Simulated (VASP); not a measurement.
Wanted: the native input for a VASP 6.6.1 run.

```yaml
Task: density of states
Functional: PBE
Potentials_or_basis: VASP PAW PBE potentials, release 64 (Tl_d)
Cutoff: 520 eV
k_mesh: 14 × 14 × 14
Occupations: fermi-dirac, width 0.08 eV
Spin: no spin polarisation
Dipole_correction: no
k_mesh_for_the_DOS: 21 × 21 × 21
Occupations_for_the_DOS: tetrahedron
Further_INCAR_settings: ALGO = Normal; EDIFF = 1e-06
```

The system is Tl.

```
Tl
1.0
     0.00000    2.49757    2.49757
     2.49757    0.00000    2.49757
     2.49757    2.49757    0.00000
Tl
1
Direct
  0.00000 0.00000 0.00000
```

The input as run:

POSCAR

```
Tl
1.0
    0.0000000000      2.4975714861      2.4975714861
    2.4975714861      0.0000000000      2.4975714861
    2.4975714861      2.4975714861      0.0000000000
Tl
1
Direct
    0.0000000000      0.0000000000      0.0000000000
```

INCAR.step1

```
SYSTEM = Tl
ALGO = Normal ; EDIFF = 1E-6
ENCUT = 520 ; GGA = PE
ISIF = 2 ; ISMEAR = -1
LASPH = .TRUE. ; LCHARG = .TRUE.
LREAL = .FALSE. ; LWAVE = .FALSE.
NBANDS = 12 ; NELM = 100
PREC = Accurate ; SIGMA = 0.08
```

KPOINTS.step1

```
k-points
0
G
  14 14 14
  0 0 0
```

INCAR.step2

```
SYSTEM = Tl
ALGO = Normal ; EDIFF = 1E-6
ENCUT = 520 ; GGA = PE
ICHARG = 11 ; ISIF = 2
ISMEAR = -5 ; LASPH = .TRUE.
LCHARG = .FALSE. ; LORBIT = 10
LREAL = .FALSE. ; LWAVE = .FALSE.
NEDOS = 2001 ; NELM = 100
PREC = Accurate ; SIGMA = 0.08
```

KPOINTS.step2

```
k-points
0
G
  21 21 21
  0 0 0
```

Potentials or basis: VASP PAW PBE potentials, release 64 (Tl_d).

Command:

```bash
$ cat potpaw_PBE.64/Tl_d/POTCAR > POTCAR
$ cp INCAR.step1 INCAR
$ cp KPOINTS.step1 KPOINTS
$ mpirun -np 1 vasp_std > vasp.out
$ cp INCAR.step2 INCAR
$ cp KPOINTS.step2 KPOINTS
$ mpirun -np 1 vasp_std > vasp.out
```

It gave:

```
Valence electrons inside the program's atomic spheres : Tl 11.18
```

Caveat: spin-orbit coupling is left out, which moves the levels of the heavy elements.

Wall time 2.4 min on 1 thread of AMD EPYC 7R13, on a shared host, peak memory 0.19 GiB.
